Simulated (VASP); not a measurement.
SrSiH6: single point with r2SCAN+rVV10

Crystal: SrSiH6.

```
CELL_PARAMETERS angstrom
2.29484 1.32493 4.14843
-2.29484 1.32493 4.14843
0.00000 -2.64986 4.14843
ATOMIC_POSITIONS crystal
Sr 0.50000 0.50000 0.50000
Si 0.00000 0.00000 0.00000
H 0.60039 0.08974 0.08972
H 0.08974 0.08972 0.60039
H 0.91028 0.39961 0.91026
H 0.91026 0.91028 0.39961
H 0.39961 0.91026 0.91028
H 0.08972 0.60039 0.08974
```

| Property | Result |
| --- | --- |
| Program | VASP 6.6.1 |
| Task | single point |
| Functional | r2SCAN |
| Dispersion | rVV10 |
| Potentials or basis | VASP PAW PBE potentials, release 64 (Sr_sv, Si, H) |
| Cutoff | 520 eV |
| k mesh | 6 × 6 × 6 |
| Occupations | fermi-dirac, width 0.03 eV |
| Spin | no spin polarisation |
| Dipole correction | no |
| Further INCAR settings | ALGO = Normal; EDIFF = 1e-06; NBANDS = 20 |

```yaml
Pressure: -0.1 GPa
Largest_force: 0.015 eV/Å
Band_gap_on_the_k_mesh: 1.75 eV (least direct gap 3.20 eV)
```

Forces in eV/Å, atoms in the order of the input:
```
Sr   0.000  0.000  0.000
Si   0.000  0.000  0.000
H    0.008  0.005  0.011
H    0.000 -0.010  0.011
H    0.008 -0.005 -0.011
H    0.000  0.010 -0.011
H   -0.008 -0.005 -0.011
H   -0.008  0.005  0.011
```

Levels at points of the mesh, in eV from the valence-band top:
```
           k point  band 7  band 8  band 9  band 10  band 11  band 12  band 13  band 14
(0.00, 0.00, 0.00)   -3.67   -3.67   -2.05    -2.05     1.75     3.20     3.59     3.59
(0.50, 0.00, 0.00)   -4.64   -4.30   -2.24    -1.14     3.74     5.39     5.48     5.69
(0.50, 0.50, 0.00)   -4.49   -4.33   -3.33     0.00     3.22     5.28     5.72     6.26
(0.50, 0.50, 0.50)   -4.61   -4.61   -0.12    -0.12     3.08     4.57     4.57     4.97
```

Wall time 2.7 min on 1 thread of Intel(R) Xeon(R) 6975P-C (Granite Rapids), with other jobs on the host, peak memory 0.51 GiB.

Caveat: the PAW data sets were made with another functional, which shifts forces and pressure a little. A k mesh can miss the band edges.
